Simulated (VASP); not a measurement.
**Al4CoRu3: single point with PBE**

The system is Al4CoRu3.

```
Al Co Ru
1.0
    -2.97317    2.97317    2.97317
     2.97317   -2.97317    2.97317
     2.97317    2.97317   -2.97317
Al Co Ru
4 1 3
Direct
  0.00000 0.50000 0.00000
  0.50000 0.50000 0.50000
  0.00000 0.00000 0.50000
  0.50000 0.00000 0.00000
  0.00000 0.00000 0.00000
  0.50000 0.00000 0.50000
  0.50000 0.50000 0.00000
  0.00000 0.50000 0.50000
```

```
Program             : VASP 6.6.1
Task                : single point
Functional          : PBE
Potentials or basis : VASP PAW PBE potentials, release 64 (Al, Co, Ru_pv)
Cutoff              : 520 eV
k mesh              : 10 × 10 × 10
Occupations         : gaussian, width 0.1 eV
Spin                : no spin polarisation
```

The pressure is 0.0 GPa. The band gap on the k mesh is zero (an odd number of electrons rules out a gap without spin polarisation).

Levels at points of the mesh, in eV from the Fermi level:
```
           k point  band 30  band 31  band 32  band 33  band 34  band 35
(0.00, 0.00, 0.00)    -0.97     0.02     0.02     0.02     0.77     0.77
(0.50, 0.00, 0.00)    -0.58    -0.50     0.47     0.53     1.37     2.48
(0.50, 0.50, 0.50)     0.21     0.79     0.79     2.08     2.08     2.18
```

It took 4.1 min on 1 thread of Intel(R) Xeon(R) Platinum 8259CL CPU @ 2.50GHz (Skylake/Cascade Lake) (shared host), peak memory 0.36 GiB.

Caveat: the run has no spin polarisation. Spin polarisation is off, so any magnetic state and its effect on volume and gap are missing.
